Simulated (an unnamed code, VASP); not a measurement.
W: VASP beside the unnamed code

INCAR

```
SYSTEM = W
ALGO     = Normal         ! electronic algorithm
EDIFF    = 1E-6           ! SCF threshold, eV
ENCUT    = 520            ! plane-wave cutoff, eV
ISIF     = 2              ! what is computed and relaxed
ISMEAR   = 1              ! smearing method
LASPH    = .True.         ! aspherical terms in the spheres
LCHARG   = .False.        ! write CHGCAR
LREAL    = .False.        ! projectors in reciprocal space
LWAVE    = .False.        ! write WAVECAR
NBANDS   = 13             ! bands
NELM     = 100            ! most SCF steps
PREC     = Accurate       ! precision mode
SIGMA    = 1.0            ! smearing width, eV
```

File KPOINTS:

```
k-points
0
Gamma
  14 14 14
  0 0 0
```

File POSCAR:

```
W
1.0
   -1.5676867250      1.5676867250      1.5676867250
    1.5676867250     -1.5676867250      1.5676867250
    1.5676867250      1.5676867250     -1.5676867250
W
1
Direct
    0.0000000000      0.0000000000      0.0000000000
```

Input for the unnamed code:

```yaml
crystal:
  lattice:
    - [-1.567686725, 1.567686725, 1.567686725]
    - [1.567686725, -1.567686725, 1.567686725]
    - [1.567686725, 1.567686725, -1.567686725]
  atoms:
    - { symbol: W, position: [0.0, 0.0, 0.0] }
hamiltonian:
  xc: lda
  pseudopotentials:
    kind: paw
    paw:
      W: "pseudopotentials/W.paw"
basis:
  ecutwfc: 420
  fft_grid_basis: typed
kpoints:
  mp_grid: { grid: [14, 14, 14], shift: [0, 0, 0] }
magnetization:
  spin_polarized: false
scf:
  occupations: { method: cold, width: 1.0 }
  lower_state_search: "off"
output:
  stress: true
  write_density: true
  write_potential: true
  elf: true
  volumetric_format: npy
```

Alike in both runs: task single point; functional LDA; k mesh 14 × 14 × 14; no spin polarisation.

|  | VASP | unnamed code |
| --- | --- | --- |
| version | VASP 6.6.1 | unnamed code |
| potentials or method | VASP PAW LDA potentials, release 64 (W_sv), cutoff 520 eV | plane waves (420 eV) with PAW, scalar-relativistic |
| occupations | methfessel-paxton of order 1, width 1 eV | cold, width 1 eV |
| valence electrons in the cell | 14 | 14 |

```csv
,VASP,unnamed code,unnamed code less VASP
pressure (GPa),1.4,-1.8,-3.21
```

LDA's correlation is that of Perdew and Zunger in VASP and of Perdew and Wang (1992) in the unnamed code.

Spin-orbit coupling is off throughout.

How long it took:

|  | VASP | unnamed code |
| --- | --- | --- |
| wall time | not given | 0.73 s |
| run on | 1 core | 2 threads |
| processor | AMD EPYC 7R43 (Zen 3) | Arm Neoverse V2 |
| launch command | `mpirun -np 1 vasp_std > vasp.out` | `dft run input.yaml --threads 2 --pin off --max-ram 5120MiB --backend cpu --events-out ev --progress --plain --runs-dir out` |

Each time is that of a single run on a host shared with other jobs, which can slow it. A time includes anything else that the run computed. The unnamed code was a development build.
